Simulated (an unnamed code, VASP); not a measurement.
# Two plane-wave programs on Si4C

```
CELL_PARAMETERS angstrom
2.93773 0.00000 0.00000
-1.46887 2.54415 0.00000
0.00000 0.00000 17.03407
ATOMIC_POSITIONS crystal
Si 0.33333 0.66667 0.00000
Si 0.33333 0.66667 0.14640
Si 0.33333 0.66667 0.38361
Si 0.33333 0.66667 0.61639
Si 0.33333 0.66667 0.85360
Si 0.66667 0.33333 0.27010
Si 0.66667 0.33333 0.50000
Si 0.66667 0.33333 0.72990
C 0.66667 0.33333 0.09050
C 0.66667 0.33333 0.90950
```

Alike in both runs: functional PBE; k mesh 6 × 6 × 1; occupations gaussian, width 0.1 eV; no spin polarisation.

The unnamed code relaxed the structure, and its values are those at the end. VASP's run is a single point on that final structure, the one shown.

```csv
,VASP,unnamed code
version,VASP 6.6.1,unnamed code
potentials or method,"VASP PAW PBE potentials, release 64 (Si, C)","scalar-relativistic, plane waves, PAW"
plane-wave cutoff (eV),520,420
valence electrons in the cell,40,40
```

VASP gave:

```
gap on the k mesh at the Fermi level (eV) : none
pressure (GPa)                            : 0.0
rms of the force components (eV/Å)        : 0.005
```

Q: Estimate the unnamed code's values.

A: gap on the k mesh at the Fermi level (eV): none; pressure (GPa): 0.0; rms of the force components (eV/Å): 0.004.

A gap of «none» marks a metal or a gap that the smearing closes. The functional is the same, so the differences come from potentials, cutoffs and numerics.

The k mesh is coarse, so the values compare programs but aren't converged.

Run times:

- unnamed code: 43 s of wall time on 1 thread of an Intel Xeon Platinum 8488C (Sapphire Rapids), started by `dft run input.yaml --threads 1 --pin off --max-ram 2560MiB --backend cpu --events-out ev --progress --plain --runs-dir out`.

Each time is that of a single run on a shared host, so it is rough. The unnamed code's time covers its whole relaxation, of 20 steps. The unnamed code was a development build. These times show the scale of the cost.
